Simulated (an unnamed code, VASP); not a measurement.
Two plane-wave programs on CuO

```
Cu O
1.0
     0.00000   -2.11656   -2.11656
    -2.11656    0.00000   -2.11656
     2.11656    2.11656   -4.23312
Cu O
2 2
Direct
  0.50389 0.47699 0.48801
  0.00389 0.97699 0.98801
  0.74611 0.77301 0.76199
  0.24611 0.27301 0.26199
```

Alike in both runs: task relaxation of cell and atoms; functional BLYP; k mesh 10 × 10 × 6; occupations fermi-dirac, width 0.05 eV; no spin polarisation.

|  | VASP | unnamed code |
| --- | --- | --- |
| version | VASP 6.6.1 | unnamed code |
| potentials or method | VASP PAW PBE potentials, release 64 (Cu, O) | unnamed-code PAW |
| plane-wave cutoff (eV) | 600 | 420 |
| valence electrons in the cell | 34 | 50 |

The unnamed code gave:

```
gap on the k mesh at the Fermi level, each at its own relaxed structure (eV)  : none
relaxed volume (Å³/atom)                                                      : 9.98
relaxed length of the cell vector where the two differ most in proportion (Å) : 5.270
```

Task: Which values does VASP return?

Result: gap on the k mesh at the Fermi level, each at its own relaxed structure (eV): none; relaxed volume (Å³/atom): 9.99; relaxed length of the cell vector where the two differ most in proportion (Å): 5.289.

VASP's potentials were made for PBE, not for BLYP. A gap of «none» marks a metal or a gap that the smearing closes. VASP's potentials hold 34 valence electrons a cell and the unnamed code's 50, so a difference there can come from the potentials and not from the codes.

Noted on the unnamed code's run: the plane-wave basis is chosen anew once the cell has moved, so the energies of steps on either side of that aren't comparable.

Time and hardware:

|  | VASP | unnamed code |
| --- | --- | --- |
| wall time | not given | 146 s |
| run on | 1 core | 2 threads |
| processor | virtual AMD Turin | Arm Neoverse V2 |
| launch command | `mpirun -np 1 vasp_std > vasp.out` | `dft run input.yaml --threads 2 --pin off --max-ram 5632MiB --backend cpu --events-out ev --progress --plain --runs-dir out` |

Each time is that of a single run on a host shared with other jobs, which can slow it. The unnamed code's time covers its whole relaxation, of 9 steps. The unnamed code was a development build. These times show the scale of the cost.
